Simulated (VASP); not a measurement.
# SnSe: single point with PBE

The system is SnSe.

```
CELL_PARAMETERS angstrom
5.10970 0.00000 0.00000
-2.55485 4.42513 0.00000
0.00000 0.00000 6.16833
ATOMIC_POSITIONS crystal
Sn 0.66667 0.33333 0.45572
Sn 0.33333 0.66667 0.95572
Se 0.66667 0.33333 0.92014
Se 0.33333 0.66667 0.42014
```

The cell was generated, and may not be a known phase.

| Property | Result |
| --- | --- |
| Program | VASP 6.6.1 |
| Task | single point |
| Functional | PBE |
| Potentials or basis | VASP PAW PBE potentials, release 64 (Sn_d, Se) |
| Cutoff | 520 eV |
| k mesh | 6 × 6 × 6 |
| Occupations | gaussian, width 0.02 eV |
| Spin | no spin polarisation |
| Dipole correction | no |
| Further INCAR settings | ALGO = Normal; EDIFF = 1e-06; NBANDS = 28 |

```
Pressure               : 0.0 GPa
Largest force          : 0.008 eV/Å
Band gap on the k mesh : 0.74 eV
```

Forces on the atoms (eV/Å):
```
Sn   0.000  0.000 -0.008
Sn   0.000  0.000 -0.008
Se   0.000  0.000  0.008
Se   0.000  0.000  0.008
```

Levels at points of the mesh, in eV from the valence-band top:
```csv
k point,band 18,band 19,band 20,band 21,band 22,band 23
"(0.00, 0.00, 0.00)",-2.31,-2.31,-2.27,1.06,1.06,2.58
"(0.50, 0.00, 0.00)",-2.65,-2.21,-0.82,2.08,2.82,3.07
"(0.00, 0.00, 0.50)",-2.97,-1.62,-1.62,1.50,1.50,1.50
"(0.50, 0.00, 0.50)",-2.41,-0.84,-0.84,0.94,0.94,2.59
```

Run time: 2.3 min on 1 thread of Oxide Virtual Turin-like Processor, with other jobs on the host, peak memory 0.28 GiB.

Caveat: semilocal functionals underestimate gaps, and a narrow one can read as zero; spin-orbit coupling is left out, which moves the levels of the heavy elements. A k mesh can miss the band edges.
